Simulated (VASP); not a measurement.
Input of a VASP 6.6.1 run:

The input INCAR:

```
SYSTEM = C
PREC     = Accurate       ! precision mode
ENCUT    = 520            ! plane-wave cutoff, eV
EDIFF    = 1E-6           ! SCF threshold, eV
ISMEAR   = 0              ! smearing method
SIGMA    = 0.1            ! smearing width, eV
LREAL    = .False.        ! projectors in reciprocal space
LASPH    = .True.         ! aspherical terms in the spheres
NELM     = 120            ! most SCF steps
ALGO     = Normal         ! electronic algorithm
ISIF     = 2              ! what is computed and relaxed
LWAVE    = .False.        ! write WAVECAR
LCHARG   = .True.         ! write CHGCAR
LDIPOL   = .True.       
IDIPOL   = 3            
DIPOL    = 0.5 0.5 0.357
GGA      = PE             ! functional
IVDW     = 12             ! dispersion correction
LELF     = .True.         ! ELF
LVHAR    = .True.       
LVACPOTAV= .True.       
NBANDS   = 16             ! bands
GGA_COMPAT= .False.      
NELMDL   = -8
```

KPOINTS

```
Automatic mesh
0
Gamma
  15 15 1
  0 0 0
```

The input POSCAR:

```
C
1.0
    2.4657005876      0.0000000000      0.0000000000
   -1.2328502938      2.1353593470      0.0000000000
    0.0000000000      0.0000000000     17.5000000000
C
4
Direct
    0.3333333333      0.6666666667      0.2571428571
    0.6666666667      0.3333333333      0.2571428571
    0.3333333333      0.6666666667      0.4577142857
    0.0000000000      1.0000000000      0.4577142857
```

Potentials or basis: VASP PAW PBE potentials, release 64 (C).

Launch:

```console
$ cat potpaw_PBE.64/C/POTCAR > POTCAR
$ mpirun -np 1 vasp_std > vasp.out
```

(1) What does it give for the band gap on the k mesh?

(2) Predict the largest force.

Results:

(1) zero (filled and empty bands touch).

(2) 0.021 eV/Å.

Cost: the PBE+D3(BJ) single point behind this (4 atoms in its input) took 68 s on one MPI rank of Intel Xeon (Emerald Rapids). The host was shared, so the time is rough.
